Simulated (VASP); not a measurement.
# Pd (P6_3/mmc) in VASP: single point with PBE+U

Aim: the single point of Pd with PBE+U.

All numbers are computed with VASP 6.6.1; they aren't measurements. Logs are shortened: lines on timing, memory, paths and dates and some standing lists are left out, and cuts for length are marked.

### Step 1. The cell of the first run

It takes space group P6_3/mmc (No. 194, hexagonal). The conventional cell has a = 2.784 Å, b = 2.784 Å, c = 4.629 Å, α = 90.00°, β = 90.00°, γ = 120.00°. Within 3.7 Å of Pd (site symmetry -6m2) lie 12 Pd at 2.78 to 2.82 Å.

This isn't the form of Pd at room conditions, which is fcc.

### Step 2. Single point, PBE+U, collinear spin

The input, INCAR:

```
  PREC = Accurate
  ENCUT = 630
  EDIFF = 1E-6
  ISMEAR = -1
  SIGMA = 0.05
  LREAL = False
  LASPH = True
  NELM = 200
  ALGO = Normal
  ISIF = 2
  LWAVE = False
  LCHARG = False
  ISPIN = 2
  MAGMOM = 0.6 0.6
  LORBIT = 11
  LMAXMIX = 4
  LDAU = True
  LDAUTYPE = 2
  LDAUL = 2
  LDAUU = 8
  LDAUJ = 0
  LDAUPRINT = 1
  GGA = PE
  NBANDS = 29
  GGA_COMPAT = False
```

The input, KPOINTS:

```
Automatic mesh
0
Gamma
  14 14 7
```

The input, POSCAR:

```
Pd
1.0
    2.7836650458      0.0000000000      0.0000000000
   -1.3918325229      2.4107246453      0.0000000000
    0.0000000000      0.0000000000      4.6288930000
Pd
2
Direct
    0.6666666667      0.3333333333      0.7500000000
    0.3333333333      0.6666666667      0.2500000000
```

Potentials or basis: VASP PAW PBE potentials, release 64 (Pd_sv_GW).

Launch:

```
$ cat potpaw_PBE.64/Pd_sv_GW/POTCAR > POTCAR
$ mpirun -np 1 vasp_std > vasp.out
```

OUTCAR:

```text
PREC = Accurate
   ENCUT = 630
   EDIFF = 1E-6
   ISMEAR = -1
   LREAL = False
   LASPH = True
   NELM = 200
   ISIF = 2
   ISPIN = 2
   LORBIT = 11
   GGA = PE

 ion  position               nearest neighbor table
   1  0.667  0.333  0.750-
   2  0.333  0.667  0.250-

  LATTYP: Found a hexagonal cell.
 ALAT       =     2.7836650458
 C/A-ratio  =     1.6628771507

  Lattice vectors:

 A1 = (   2.7836650458,   0.0000000000,   0.0000000000)
 A2 = (  -1.3918325229,   2.4107246453,   0.0000000000)
 A3 = (   0.0000000000,   0.0000000000,   4.6288930000)

Analysis of symmetry for initial positions (statically):
=====================================================================
 Subroutine PRICEL returns:
 Original cell was already a primitive cell.

 Routine SETGRP: Setting up the symmetry group for a
 hexagonal supercell.

 Subroutine GETGRP returns: Found 24 space group operations
 (whereof 12 operations were pure point group operations)
 out of a pool of 24 trial point group operations.

The static configuration has the point symmetry D_3d.
 The point group associated with its full space group is D_6h.

Analysis of symmetry for dynamics (positions and initial velocities):
=====================================================================
 Subroutine PRICEL returns:
 Original cell was already a primitive cell.

 Routine SETGRP: Setting up the symmetry group for a
 hexagonal supercell.

 Subroutine GETGRP returns: Found 24 space group operations
 (whereof 12 operations were pure point group operations)
 out of a pool of 24 trial point group operations.

The dynamic configuration has the point symmetry D_3d.
 The point group associated with its full space group is D_6h.

Analysis of structural, dynamic, and magnetic symmetry:
=====================================================================
 Subroutine PRICEL returns:
 Original cell was already a primitive cell.

 Routine SETGRP: Setting up the symmetry group for a
 hexagonal supercell.

 Subroutine GETGRP returns: Found 24 space group operations
 (whereof 12 operations were pure point group operations)
 out of a pool of 24 trial point group operations.

The overall configuration has the point symmetry D_3d.
 The point group associated with its full space group is D_6h.

 Subroutine INISYM returns: Found 24 space group operations
 (whereof 12 operations are pure point group operations),
 and found     1 'primitive' translations

----------------------------------------------------------------------------------------

                                     Primitive cell

  volume of cell :      31.0629

  direct lattice vectors                    reciprocal lattice vectors
     2.783665046  0.000000000  0.000000000     0.359238624  0.207406516  0.000000000
    -1.391832523  2.410724645  0.000000000     0.000000000  0.414813032  0.000000000
     0.000000000  0.000000000  4.628893000     0.000000000  0.000000000  0.216034374

  length of vectors
     2.783665046  2.783665046  4.628893000     0.414813032  0.414813032  0.216034374

  position of ions in fractional coordinates (direct lattice)
[... 114 lines left out ...]
 spin polarized calculation
  energy-cutoff  :      630.00
  volume of cell :       31.06
 maximum number of plane-waves:      1132
 NGX is ok and might be reduce to    24

atom =   1  type =  1  l = 2

 onsite density matrix

spin component  1

  0.8265 -0.0000 -0.0000  0.0000  0.0000
 -0.0000  0.8277 -0.0000  0.0000  0.0000
 -0.0000 -0.0000  0.8189 -0.0000  0.0000
  0.0000  0.0000 -0.0000  0.8277  0.0000
  0.0000  0.0000  0.0000  0.0000  0.8265

spin component  2

  0.6368  0.0000 -0.0000  0.0000  0.0000
  0.0000  0.8047  0.0000  0.0000 -0.0000
 -0.0000  0.0000  0.6658  0.0000  0.0000
  0.0000  0.0000  0.0000  0.8047 -0.0000
  0.0000 -0.0000  0.0000 -0.0000  0.6368

 occupancies and eigenvectors

  o =  0.6368  v =  0.0000  0.0000  0.0000  0.0000  0.0000  1.0000  0.0000  0.0000  0.0000  0.0000      0.0000  0.0000  0.0000  0.0000  0.0000  0.0000  0.0000  0.0000  0.0000  0.0000
  o =  0.6368  v =  0.0000  0.0000  0.0000  0.0000  0.0000  0.0000  0.0000  0.0000  0.0000 -1.0000      0.0000  0.0000  0.0000  0.0000  0.0000  0.0000  0.0000  0.0000  0.0000  0.0000
  o =  0.6658  v =  0.0000  0.0000  0.0000  0.0000  0.0000  0.0000 -0.0000 -1.0000  0.0000 -0.0000      0.0000  0.0000  0.0000  0.0000  0.0000  0.0000  0.0000  0.0000  0.0000  0.0000
  o =  0.8047  v =  0.0000  0.0000  0.0000  0.0000  0.0000  0.0000 -0.0000 -0.0000 -1.0000 -0.0000      0.0000  0.0000  0.0000  0.0000  0.0000  0.0000  0.0000  0.0000  0.0000  0.0000
  o =  0.8047  v =  0.0000  0.0000  0.0000  0.0000  0.0000  0.0000  1.0000 -0.0000 -0.0000  0.0000      0.0000  0.0000  0.0000  0.0000  0.0000  0.0000  0.0000  0.0000  0.0000  0.0000
  o =  0.8189  v =  0.0000 -0.0000 -1.0000  0.0000  0.0000  0.0000  0.0000  0.0000  0.0000  0.0000      0.0000  0.0000  0.0000  0.0000  0.0000  0.0000  0.0000  0.0000  0.0000  0.0000
  o =  0.8265  v =  1.0000  0.0000  0.0000  0.0000  0.0000  0.0000  0.0000  0.0000  0.0000  0.0000      0.0000  0.0000  0.0000  0.0000  0.0000  0.0000  0.0000  0.0000  0.0000  0.0000
  o =  0.8265  v =  0.0000 -0.0000  0.0000 -0.0000  1.0000  0.0000  0.0000  0.0000  0.0000  0.0000      0.0000  0.0000  0.0000  0.0000  0.0000  0.0000  0.0000  0.0000  0.0000  0.0000
  o =  0.8277  v =  0.0000  0.0000 -0.0000 -1.0000 -0.0000  0.0000  0.0000  0.0000  0.0000  0.0000      0.0000  0.0000  0.0000  0.0000  0.0000  0.0000  0.0000  0.0000  0.0000  0.0000
  o =  0.8277  v =  0.0000 -1.0000  0.0000 -0.0000 -0.0000  0.0000  0.0000  0.0000  0.0000  0.0000      0.0000  0.0000  0.0000  0.0000  0.0000  0.0000  0.0000  0.0000  0.0000  0.0000

atom =   2  type =  1  l = 2

 onsite density matrix

spin component  1

  0.8265 -0.0000 -0.0000  0.0000  0.0000
 -0.0000  0.8277 -0.0000  0.0000  0.0000
 -0.0000 -0.0000  0.8189 -0.0000  0.0000
  0.0000  0.0000 -0.0000  0.8277  0.0000
  0.0000  0.0000  0.0000  0.0000  0.8265

spin component  2

  0.6368 -0.0000 -0.0000  0.0000  0.0000
 -0.0000  0.8047  0.0000  0.0000 -0.0000
 -0.0000  0.0000  0.6658 -0.0000  0.0000
  0.0000  0.0000 -0.0000  0.8047 -0.0000
  0.0000 -0.0000  0.0000 -0.0000  0.6368

 occupancies and eigenvectors

  o =  0.6368  v =  0.0000  0.0000  0.0000  0.0000  0.0000  0.0000 -0.0000 -0.0000 -0.0000  1.0000      0.0000  0.0000  0.0000  0.0000  0.0000  0.0000  0.0000  0.0000  0.0000  0.0000
  o =  0.6368  v =  0.0000  0.0000  0.0000  0.0000  0.0000  1.0000  0.0000  0.0000  0.0000  0.0000      0.0000  0.0000  0.0000  0.0000  0.0000  0.0000  0.0000  0.0000  0.0000  0.0000
  o =  0.6658  v =  0.0000  0.0000  0.0000  0.0000  0.0000  0.0000 -0.0000 -1.0000  0.0000 -0.0000      0.0000  0.0000  0.0000  0.0000  0.0000  0.0000  0.0000  0.0000  0.0000  0.0000
  o =  0.8047  v =  0.0000  0.0000  0.0000  0.0000  0.0000  0.0000 -0.0000 -0.0000 -1.0000 -0.0000      0.0000  0.0000  0.0000  0.0000  0.0000  0.0000  0.0000  0.0000  0.0000  0.0000
  o =  0.8047  v =  0.0000  0.0000  0.0000  0.0000  0.0000  0.0000 -1.0000  0.0000  0.0000 -0.0000      0.0000  0.0000  0.0000  0.0000  0.0000  0.0000  0.0000  0.0000  0.0000  0.0000
  o =  0.8189  v =  0.0000 -0.0000 -1.0000 -0.0000  0.0000  0.0000  0.0000  0.0000  0.0000  0.0000      0.0000  0.0000  0.0000  0.0000  0.0000  0.0000  0.0000  0.0000  0.0000  0.0000
  o =  0.8265  v =  0.0000 -0.0000  0.0000  0.0000  1.0000  0.0000  0.0000  0.0000  0.0000  0.0000      0.0000  0.0000  0.0000  0.0000  0.0000  0.0000  0.0000  0.0000  0.0000  0.0000
  o =  0.8265  v =  1.0000  0.0000  0.0000  0.0000  0.0000  0.0000  0.0000  0.0000  0.0000  0.0000      0.0000  0.0000  0.0000  0.0000  0.0000  0.0000  0.0000  0.0000  0.0000  0.0000
  o =  0.8277  v =  0.0000 -0.0000 -0.0000  1.0000 -0.0000  0.0000  0.0000  0.0000  0.0000  0.0000      0.0000  0.0000  0.0000  0.0000  0.0000  0.0000  0.0000  0.0000  0.0000  0.0000
  o =  0.8277  v =  0.0000  1.0000 -0.0000  0.0000  0.0000  0.0000  0.0000  0.0000  0.0000  0.0000      0.0000  0.0000  0.0000  0.0000  0.0000  0.0000  0.0000  0.0000  0.0000  0.0000

 number of electron      36.0000007 magnetization       0.9585918

 Free energy of the ion-electron system (eV)
  ---------------------------------------------------
  ext. energy  EPLUGINS =         0.00000000
  ---------------------------------------------------
  free energy    TOTEN  =         6.89416470 eV

  energy without entropy =        6.90808362  energy(sigma->0) =        6.90112416

 E-fermi :   7.2285     XC(G=0): -13.0171

 val. band max:        7.2245461104   @ k =   0.3571   0.2857   0.4286
 cond. band min:       7.2410906799   @ k =   0.3571   0.0000   0.2857
 fundamental gap:      0.0165445695
 Fermi energy:         7.2285181644

 spin component 1

 k-point     1 :       0.0000    0.0000    0.0000
  band No.  band energies     occupation
      1     -75.3273      1.00000
      2     -75.2864      1.00000
      3     -41.0956      1.00000
      4     -41.0956      1.00000
      5     -41.0935      1.00000
      6     -41.0500      1.00000
[... 1529 lines left out ...]
     28      33.0847      0.00000
     29      34.9474      0.00000

 [... further k-points ...]
[... 5 lines left out ...]
  --------------------------------------------------------------------------------------
  -------------------------------------------------------------------------------------
  Total       -0.5805324     -0.5805324      0.8024961     -0.0000000      0.0000000      0.0000000
  in kB      -29.9429989    -29.9429989     41.3915593     -0.0000000      0.0000000      0.0000000
  external PRESSURE =      -6.1648128 kB  Pullay stress =       0.0000000 kB

 VOLUME and BASIS-vectors are now :
 -----------------------------------------------------------------------------
  energy-cutoff  :      630.00
  volume of cell :       31.06
      direct lattice vectors                 reciprocal lattice vectors
     2.783665046  0.000000000  0.000000000     0.359238624  0.207406516  0.000000000
    -1.391832523  2.410724645  0.000000000     0.000000000  0.414813032  0.000000000
     0.000000000  0.000000000  4.628893000     0.000000000  0.000000000  0.216034374

 POSITION                                       TOTAL-FORCE (eV/Angst)
 -----------------------------------------------------------------------------------
      1.39183      0.80357      3.47167         0.000000     -0.000000      0.000000
     -0.00000      1.60715      1.15722         0.000000      0.000000      0.000000
 -----------------------------------------------------------------------------------
    total drift:                               -0.000000      0.000000     -0.000000

  FREE ENERGIE OF THE ION-ELECTRON SYSTEM (eV)
  ---------------------------------------------------
  free  energy   TOTEN  =         6.8941646990 eV

  energy  without entropy=        6.9080836221  energy(sigma->0) =        6.90112416

 total charge

# of ion       s       p       d       f       tot
--------------------------------------------------
    1        2.135   6.041   7.621   0.008  15.805
    2        2.135   6.041   7.621   0.008  15.805
--------------------------------------------------
tot          4.270  12.082  15.243   0.017  31.611

 magnetization (x)

# of ion       s       p       d       f       tot
--------------------------------------------------
    1       -0.005  -0.013   0.577  -0.001   0.558
    2       -0.005  -0.013   0.577  -0.001   0.558
--------------------------------------------------
tot         -0.011  -0.027   1.154  -0.001   1.115
```

It took 7.4 min on 1 thread of AMD EPYC 7R43 (Zen 3), shared host; peak memory 0.27 GiB.

What came out:

| Property | Result |
| --- | --- |
| Free energy | 6.8942 eV |
| Pressure | -0.6 GPa |
| Net moment | 0.96 μB per cell |
| Site moments | Pd +0.56 μB |
| Valence electrons inside the program's atomic spheres | Pd 15.80 |

Eigenvalues of the final occupation matrices:
```csv
site,spin,trace,eigenvalues
site 1 d,1,4.13,0.82 0.83 0.83 0.83 0.83
site 1 d,2,3.55,0.64 0.64 0.67 0.80 0.80
site 2 d,1,4.13,0.82 0.83 0.83 0.83 0.83
site 2 d,2,3.55,0.64 0.64 0.67 0.80 0.80
```

Caveat: the stress differs along the axes, from -3 to 4 GPa; the U is typed as a test and isn't derived for this compound.
